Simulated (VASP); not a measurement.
Write the native input for VASP 6.6.1 that does the following.

```
Task                   : single point
Functional             : PBEsol
Potentials or basis    : VASP PAW PBE potentials, release 64 (O, H)
Cutoff                 : 520 eV
k mesh                 : 1 × 1 × 1
Occupations            : gaussian, width 0.005 eV
Spin                   : no spin polarisation
Dipole correction      : no
Further INCAR settings : ALGO = Normal; EDIFF = 1e-06; NBANDS = 11; NELMDL = -8
```

The structure of OH2 lies in POSCAR:

```
H2O
1.0
   12.0145847441      0.0000000000      0.0000000000
    0.0000000000     12.5145847441      0.0000000000
    0.0000000000      0.0000000000     13.0145847441
O H
1 2
Direct
    0.5067773200      0.5001991600      0.5299272700
    0.5021062600      0.5685485300      0.4951376300
    0.5034889600      0.4483116600      0.4747005300
```

One way to write it, as run:

INCAR

```
PREC = Accurate
ENCUT = 520
EDIFF = 1E-6
ISMEAR = 0
SIGMA = 0.005
LREAL = False
LASPH = True
NELM = 120
ALGO = Normal
ISIF = 2
LWAVE = False
LCHARG = True
GGA = PS
LELF = True
LVHAR = True
NBANDS = 11
GGA_COMPAT = False
NELMDL = -8
```

KPOINTS

```
regular mesh
0
Gamma
  1 1 1
```

Potentials or basis: VASP PAW PBE potentials, release 64 (O, H).

Run with:

```bash
$ cat potpaw_PBE.64/O/POTCAR potpaw_PBE.64/H/POTCAR > POTCAR
$ mpirun -np 1 vasp_gam > vasp.out
```

It gave:

```json
{"Largest force": "0.216 eV/Å", "Gap between the frontier levels": "6.27 eV"}
```

Caveat: the PAW data sets were made with another functional, which shifts forces and pressure a little.

Wall time 92 s on 1 thread of Intel Xeon 8481C, with other jobs on the host, peak memory 1.3 GiB.
